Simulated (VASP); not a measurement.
# Ta2S (P4/mmm) in VASP: a series of runs

Ta2S is run at these levels: PBE-based screened hybrid; tasks: single point.

Everything below comes from runs of VASP 6.6.1. Logs are shortened: lines on timing, memory, paths and dates and some standing lists are left out, and cuts for length are marked.

**1. The cell of the first run**

It takes space group P4/mmm (No. 123, tetragonal). Conventional cell: a = 2.805 Å, b = 2.805 Å, c = 7.534 Å, α = 90.00°, β = 90.00°, γ = 90.00°. Ta (site symmetry 4mm) has 1 S at 2.37 Å and 5 Ta at 2.80 Å within 3.1 Å. S (site symmetry 4/mmm) has 2 Ta at 2.37 Å and 4 S at 2.80 Å within 3.1 Å.

**2. Single point, PBE-based screened hybrid**

Contents of POSCAR:

```
Ta2S
1.0
    2.8048100000      0.0000000000      0.0000000000
    0.0000000000      2.8048100000      0.0000000000
    0.0000000000      0.0000000000      7.5337200000
Ta S
2 1
Direct
    0.5000000000      0.5000000000      0.1859300000
    0.5000000000      0.5000000000      0.8140700000
    0.5000000000      0.5000000000      0.5000000000
```

Contents of INCAR.step1:

```
PREC     = Accurate       # precision mode
ENCUT    = 520            # plane-wave cutoff, eV
EDIFF    = 1E-5           # SCF threshold, eV
ISMEAR   = -1             # smearing method
SIGMA    = 0.05           # smearing width, eV
LREAL    = False          # projectors in reciprocal space
LASPH    = True           # aspherical terms in the spheres
NELM     = 60             # most SCF steps
ALGO     = Normal         # electronic algorithm
ISIF     = 2              # what is computed and relaxed
LWAVE    = True           # write WAVECAR
NBANDS   = 21             # bands
GGA      = PE             # functional
```

Contents of INCAR.step2:

```
PREC     = Accurate       # precision mode
ENCUT    = 520            # plane-wave cutoff, eV
EDIFF    = 1E-6           # SCF threshold, eV
ISMEAR   = -1             # smearing method
SIGMA    = 0.05           # smearing width, eV
LREAL    = False          # projectors in reciprocal space
LASPH    = True           # aspherical terms in the spheres
NELM     = 60             # most SCF steps
ALGO     = Normal         # electronic algorithm
ISIF     = 2              # what is computed and relaxed
LWAVE    = False          # write WAVECAR
LCHARG   = True           # write CHGCAR
GGA      = PE             # functional
LHFCALC  = True           # exact exchange
AEXX     = 0.05           # exact-exchange fraction
HFSCREEN = 0.2            # screening, 1/A
PRECFOCK = Normal       
LELF     = True           # ELF
LVHAR    = True         
NBANDS   = 21             # bands
ISTART   = 1
```

Contents of KPOINTS:

```
regular mesh
0
Gamma
  5 5 2
```

Potentials or basis: VASP PAW PBE potentials, release 64 (Ta_pv, S).

On the command line:

```sh
$ cat potpaw_PBE.64/Ta_pv/POTCAR potpaw_PBE.64/S/POTCAR > POTCAR
$ cp INCAR.step1 INCAR
$ mpirun -np 1 vasp_std > vasp.out
$ cp INCAR.step2 INCAR
$ mpirun -np 1 vasp_std > vasp.out
```

OUTCAR:

```text
PREC = Accurate
   ENCUT = 520
   EDIFF = 1E-6
   ISMEAR = -1
   LREAL = False
   LASPH = True
   NELM = 60
   ISIF = 2
   GGA = PE
   LHFCALC = True
   AEXX = 0.05
   HFSCREEN = 0.2
   PRECFOCK = Normal
   ISTART = 1

 ion  position               nearest neighbor table
   1  0.500  0.500  0.186-   3 2.37   2 2.80
   2  0.500  0.500  0.814-   3 2.37   1 2.80
   3  0.500  0.500  0.500-   1 2.37   2 2.37

  LATTYP: Found a simple tetragonal cell.
 ALAT       =     2.8048100000
 C/A-ratio  =     2.6860001212

  Lattice vectors:

 A1 = (   2.8048100000,   0.0000000000,   0.0000000000)
 A2 = (   0.0000000000,   2.8048100000,   0.0000000000)
 A3 = (   0.0000000000,   0.0000000000,   7.5337200000)

Analysis of symmetry for initial positions (statically):
=====================================================================
 Subroutine PRICEL returns:
 Original cell was already a primitive cell.

 Routine SETGRP: Setting up the symmetry group for a
 simple tetragonal supercell.

 Subroutine GETGRP returns: Found 16 space group operations
 (whereof 16 operations were pure point group operations)
 out of a pool of 16 trial point group operations.

The static configuration has the point symmetry D_4h.

Analysis of symmetry for dynamics (positions and initial velocities):
=====================================================================
 Subroutine PRICEL returns:
 Original cell was already a primitive cell.

 Routine SETGRP: Setting up the symmetry group for a
 simple tetragonal supercell.

 Subroutine GETGRP returns: Found 16 space group operations
 (whereof 16 operations were pure point group operations)
 out of a pool of 16 trial point group operations.

The dynamic configuration has the point symmetry D_4h.

 Subroutine INISYM returns: Found 16 space group operations
 (whereof 16 operations are pure point group operations),
 and found     1 'primitive' translations

----------------------------------------------------------------------------------------

                                     Primitive cell

  volume of cell :      59.2675

  direct lattice vectors                    reciprocal lattice vectors
     2.804810000  0.000000000  0.000000000     0.356530389  0.000000000  0.000000000
     0.000000000  2.804810000  0.000000000     0.000000000  0.356530389  0.000000000
     0.000000000  0.000000000  7.533720000     0.000000000  0.000000000  0.132736550

  length of vectors
     2.804810000  2.804810000  7.533720000     0.356530389  0.356530389  0.132736550

  position of ions in fractional coordinates (direct lattice)
     0.500000000  0.500000000  0.185930000
     0.500000000  0.500000000  0.814070000
     0.500000000  0.500000000  0.500000000

  ion indices of the primitive-cell ions
   primitive index   ion index
                 1           1
                 2           2
                 3           3

----------------------------------------------------------------------------------------

 KPOINTS: regular mesh

Automatic generation of k-mesh.
 Grid dimensions read from file:
 generate k-points for:    5    5    2

 Generating k-lattice:

  Cartesian coordinates                     Fractional coordinates (reciprocal lattice)
     0.071306078  0.000000000  0.000000000     0.200000000  0.000000000  0.000000000
     0.000000000  0.071306078  0.000000000     0.000000000  0.200000000  0.000000000
     0.000000000  0.000000000  0.066368275     0.000000000  0.000000000  0.500000000

  Length of vectors
     0.071306078  0.071306078  0.066368275

  Shift w.r.t. Gamma in fractional coordinates (k-lattice)
     0.000000000  0.000000000  0.000000000

 Subroutine IBZKPT returns following result:
 ===========================================

 Found     12 irreducible k-points:

 Following reciprocal coordinates:
            Coordinates               Weight
  0.000000  0.000000  0.000000      1.000000
  0.200000  0.000000  0.000000      4.000000
  0.400000  0.000000  0.000000      4.000000
  0.200000  0.200000  0.000000      4.000000
  0.400000  0.200000  0.000000      8.000000
  0.400000  0.400000  0.000000      4.000000
  0.000000  0.000000  0.500000      1.000000
  0.200000  0.000000  0.500000      4.000000
  0.400000  0.000000  0.500000      4.000000
  0.200000  0.200000  0.500000      4.000000
  0.400000  0.200000  0.500000      8.000000
  0.400000  0.400000  0.500000      4.000000
   k-points           NKPTS =     12   k-points in BZ     NKDIM =     50   number of bands    NBANDS=     21
   number of dos      NEDOS =    301   number of ions     NIONS =      3
   total plane-waves  NPLWV =  32256
   dimension x,y,z NGX =    24 NGY =   24 NGZ =   56
   dimension x,y,z NGXF=    48 NGYF=   48 NGZF=  112
   ions per type =               2   1
   NGX,Y,Z   is equivalent  to a cutoff of  14.23, 14.23, 12.36 a.u.
   NGXF,Y,Z  is equivalent  to a cutoff of  28.45, 28.45, 24.71 a.u.
 SYSTEM =  unknown system
   PREC   = accura    normal or accurate (medium, high low for compatibility)
   ISTART =      1    job   : 0-new  1-cont  2-samecut
   ICHARG =      0    charge: 1-file 2-atom 10-const
   ISPIN  =      1    spin polarized calculation?
   LNONCOLLINEAR =      F non collinear calculations
   LSORBIT =      F    spin-orbit coupling
   LASPH  =      T    aspherical Exc in radial PAW
   ENCUT  =  520.0 eV  38.22 Ry    6.18 a.u.   5.22  5.22 14.01*2*pi/ulx,y,z
   NELM   =     60;   NELMIN=  2; NELMDL=  0     # of ELM steps
   EDIFF  = 0.1E-05   stopping-criterion for ELM
   LREAL  =      F    real-space projection
   EDIFFG = 0.1E-04   stopping-criterion for IOM
   NSW    =      0    number of steps for IOM
   IBRION =     -1    ionic relax: 0-MD 1-quasi-New 2-CG
   NFREE  =      0    steps in history (QN), initial steepest desc. (CG)
   ISIF   =      2    stress and relaxation
   ISYM   =      3    0-nonsym 1-usesym 2-fastsym
   POTIM  = 0.5000    time-step for ionic-motion
   TEBEG  =    0.0;   TEEND  =   0.0 temperature during run
   PSTRESS=    0.0 pullay stress
   NELECT =      28.0000    total number of electrons
   NUPDOWN=      -1.0000    fix difference up-down
   EMIN   =  10.00;   EMAX   =-10.00  energy-range for DOS
   EFERMI =   0.00;   METHOD = LEGACY
   ISMEAR =    -1;   SIGMA  =   0.05  broadening in eV -4-tet -1-fermi 0-gaus
   EFERMI_NEDOS =   21; number of points for ismear=-14 and -15
   IALGO  =     38    algorithm
   IMIX   =      1    mixing-type and parameters
     AMIX     =   0.40;   BMIX     =  1.00
     AMIX_MAG =   1.60;   BMIX_MAG =  1.00
  volume/ion in A,a.u.               =      19.76       133.32
  Fermi-wavevector in a.u.,A,eV,Ry     =   1.275035  2.409466 22.119180  1.625714
  Thomas-Fermi vector in A             =   2.407770
   LORBIT       =      0    0 simple, 1 ext, 2 COOP (PROOUT), +10 PAW based schemes
   GGA     = PE    functional components
   LHFCALC =     T    Hartree Fock is set to
   PRECFOCK=normal    Normal, Fast or Accurate (Low or Medium for compatibility)
   ENCUT4O =  -1.0   cutoff for four orbital integrals eV
   NKREDX  =     1    reduce k-point grid by
   NKREDY  =     1    reduce k-point grid by
   NKREDZ  =     1    reduce k-point grid by
   AEXX    =    0.0500 exact exchange contribution
   HFSCREEN=    0.2000 screening length (either q_TF or 0.3 A-1)
   HFSCREENC=   0.2000 screening length for correlation (either q_TF or 0.3 A-1)
   ENCUTFOCK=  -1.0 apply spherical cutoff to Coloumb kernel
   IVDW    =     0    specifies the selected vdW correction
   LEPSILON=     F    determine dielectric tensor
   LRPA    =     F    only Hartree local field effects (RPA)
 non-spin polarized calculation
  energy-cutoff  :      520.00
  volume of cell :       59.27
 maximum number of plane-waves:      1612
 NGX is ok and might be reduce to    24
  NGX = 16; NGY = 16; NGZ = 48

 number of electron      28.0000003 magnetization

 Free energy of the ion-electron system (eV)
  ---------------------------------------------------
  ext. energy  EPLUGINS =         0.00000000
  ---------------------------------------------------
  free energy    TOTEN  =       -26.25082525 eV

  energy without entropy =      -26.22399017  energy(sigma->0) =      -26.23740771

 E-fermi :   5.1980     XC(G=0): -10.9641

 val. band max:        5.1742712194   @ k =   0.4000   0.2000   0.0000
 cond. band min:       5.2189086329   @ k =   0.0000   0.0000   0.5000
 fundamental gap:      0.0446374135
 Fermi energy:         5.1980037468

 k-point     1 :       0.0000    0.0000    0.0000
  band No.  band energies     occupation
      1     -30.0907      2.00000
      2     -29.5934      2.00000
      3     -29.0348      2.00000
      4     -29.0348      2.00000
      5     -28.9910      2.00000
      6     -28.9910      2.00000
[... 13 lines left out ...]
     20       9.5300      0.00000
     21      10.9927      0.00000

 k-point     2 :       0.2000    0.0000    0.0000
  band No.  band energies     occupation
      1     -30.0482      2.00000
      2     -29.5596      2.00000
      3     -29.3857      2.00000
      4     -29.3325      2.00000
      5     -29.0055      2.00000
      6     -28.9623      2.00000
[... 13 lines left out ...]
     20       9.6340      0.00000
     21       9.8952      0.00000

 k-point     3 :       0.4000    0.0000    0.0000
  band No.  band energies     occupation
      1     -29.9786      2.00000
      2     -29.9193      2.00000
      3     -29.8538      2.00000
      4     -29.5031      2.00000
      5     -28.9575      2.00000
      6     -28.9156      2.00000
[... 13 lines left out ...]
     20       9.4709      0.00000
     21       9.7645      0.00000

 k-point     4 :       0.2000    0.2000    0.0000
  band No.  band energies     occupation
      1     -30.0069      2.00000
      2     -29.5263      2.00000
      3     -29.3636      2.00000
      4     -29.3375      2.00000
      5     -29.3102      2.00000
      6     -29.2866      2.00000
[... 13 lines left out ...]
     20       7.9077      0.00000
     21       8.3272      0.00000

 k-point     5 :       0.4000    0.2000    0.0000
  band No.  band energies     occupation
      1     -29.9391      2.00000
      2     -29.8758      2.00000
      3     -29.8119      2.00000
      4     -29.4710      2.00000
      5     -29.2929      2.00000
      6     -29.2427      2.00000
[... 13 lines left out ...]
     20       9.3144      0.00000
     21      10.0955      0.00000
[... 94 lines left out ...]
     20       8.3788      0.00000
     21       9.9841      0.00000

 k-point    10 :       0.2000    0.2000    0.5000
  band No.  band energies     occupation
      1     -29.9995      2.00000
      2     -29.5349      2.00000
      3     -29.3634      2.00000
      4     -29.3372      2.00000
      5     -29.3104      2.00000
      6     -29.2869      2.00000
[... 13 lines left out ...]
     20       8.4247      0.00000
     21       9.2936      0.00000

 k-point    11 :       0.4000    0.2000    0.5000
  band No.  band energies     occupation
      1     -29.9324      2.00000
      2     -29.8757      2.00000
      3     -29.8121      2.00000
      4     -29.4786      2.00000
      5     -29.2927      2.00000
      6     -29.2429      2.00000
[... 13 lines left out ...]
     20       9.1947      0.00000
     21      10.0349      0.00000

 k-point    12 :       0.4000    0.4000    0.5000
  band No.  band energies     occupation
      1     -29.8680      2.00000
      2     -29.8085      2.00000
      3     -29.7996      2.00000
      4     -29.7476      2.00000
      5     -29.7390      2.00000
      6     -29.4247      2.00000
[... 13 lines left out ...]
     20      10.3065      0.00000
     21      10.6096      0.00000

------------------------ aborting loop because EDIFF is reached ----------------------------------------

  FORCE on cell =-STRESS in cart. coord.  units (eV):
  Direction    XX          YY          ZZ          XY          YZ          ZX
  --------------------------------------------------------------------------------------
  -------------------------------------------------------------------------------------
  Total       -0.6339915     -0.6339915      2.3011327      0.0000000      0.0000000      0.0000000
  in kB      -17.1386904    -17.1386904     62.2065169      0.0000000      0.0000000      0.0000000
  external PRESSURE =       9.3097120 kB  Pullay stress =       0.0000000 kB

 VOLUME and BASIS-vectors are now :
 -----------------------------------------------------------------------------
  energy-cutoff  :      520.00
  volume of cell :       59.27
      direct lattice vectors                 reciprocal lattice vectors
     2.804810000  0.000000000  0.000000000     0.356530389  0.000000000  0.000000000
     0.000000000  2.804810000  0.000000000     0.000000000  0.356530389  0.000000000
     0.000000000  0.000000000  7.533720000     0.000000000  0.000000000  0.132736550

 POSITION                                       TOTAL-FORCE (eV/Angst)
 -----------------------------------------------------------------------------------
      1.40240      1.40240      1.40074        -0.000000      0.000000     -0.606234
      1.40240      1.40240      6.13298         0.000000      0.000000      0.606234
      1.40240      1.40240      3.76686         0.000000     -0.000000     -0.000000
 -----------------------------------------------------------------------------------
    total drift:                               -0.000001     -0.000001     -0.000000

  FREE ENERGIE OF THE ION-ELECTRON SYSTEM (eV)
  ---------------------------------------------------
  free  energy   TOTEN  =       -26.2508252472 eV

  energy  without entropy=      -26.2239901700  energy(sigma->0) =      -26.23740771
```

It took 12 min on 1 thread of Intel Xeon Platinum 8488C (Sapphire Rapids), shared host; peak memory 0.27 GiB.

Results:

```
Free energy            : -26.2508 eV
Pressure               : 0.9 GPa
Largest force          : 0.606 eV/Å
Band gap on the k mesh : zero (band 14 reaches 6.10 eV, above the bottom of band 15 at 5.08 eV)
```

Forces in eV/Å, atoms in the order of the input:
```
Ta   0.000  0.000 -0.606
Ta   0.000  0.000  0.606
S    0.000  0.000  0.000
```

Caveat: the k points lie up to 0.45 Å⁻¹ apart; the PAW data sets were made with another functional, which shifts forces and pressure a little; spin-orbit coupling is left out, which moves the levels of the heavy elements.

**3. Single point, PBE-based screened hybrid**

POSCAR is that of step 2.

Contents of INCAR.step1:

```
SYSTEM = Ta2S
PREC = Accurate
ENCUT = 520
EDIFF = 1E-5
ISMEAR = -1
SIGMA = 0.05
LREAL = .False.
LASPH = .True.
NELM = 100
ALGO = Normal
ISIF = 2
LWAVE = .True.
LCHARG = .False.
NBANDS = 21
GGA = PE
```

Contents of INCAR.step2:

```
SYSTEM = Ta2S
PREC = Accurate
ENCUT = 520
EDIFF = 1E-6
ISMEAR = -1
SIGMA = 0.05
LREAL = .False.
LASPH = .True.
NELM = 100
ALGO = Normal
ISIF = 2
LWAVE = .False.
LCHARG = .False.
GGA = PE
LHFCALC = .True.
AEXX = 0.1
HFSCREEN = 0.2
PRECFOCK = Normal
NBANDS = 21
ISTART = 1
```

Contents of KPOINTS:

```
regular mesh
0
Gamma
  5 5 2
  0 0 0
```

Potentials or basis: VASP PAW PBE potentials, release 64 (Ta_pv, S).

On the command line:

```sh
$ cat potpaw_PBE.64/Ta_pv/POTCAR potpaw_PBE.64/S/POTCAR > POTCAR
$ cp INCAR.step1 INCAR
$ mpirun -np 1 vasp_std > vasp.out
$ cp INCAR.step2 INCAR
$ mpirun -np 1 vasp_std > vasp.out
```

It took 14 min on 1 thread of Intel Xeon Platinum 8488C (Sapphire Rapids), shared host; peak memory 0.28 GiB.

Results (log left out):

```
Free energy            : -27.0837 eV
Pressure               : 0.2 GPa
Largest force          : 0.583 eV/Å
Band gap on the k mesh : zero (band 14 reaches 6.12 eV, above the bottom of band 15 at 5.04 eV)
```

Forces in eV/Å, atoms in the order of the input:
```
Ta   0.000  0.000 -0.583
Ta   0.000  0.000  0.583
S    0.000  0.000  0.000
```

Stress tensor (GPa, compression positive):
```
-2.44  0.00  0.00
 0.00 -2.44  0.00
 0.00  0.00  5.34
```

Levels at points of the mesh, in eV from the Fermi level:
| k point | band 11 | band 12 | band 13 | band 14 | band 15 | band 16 | band 17 | band 18 |
| --- | --- | --- | --- | --- | --- | --- | --- | --- |
| (0.00, 0.00, 0.00) | -2.55 | -2.05 | -2.04 | -0.12 | -0.12 | 3.82 | 3.82 | 4.22 |
| (0.00, 0.00, 0.50) | -2.52 | -2.07 | -1.31 | 0.02 | 0.02 | 2.71 | 2.71 | 3.85 |

Caveat: the k points lie up to 0.45 Å⁻¹ apart; the PAW data sets were made with another functional, which shifts forces and pressure a little; spin-orbit coupling is left out, which moves the levels of the heavy elements.
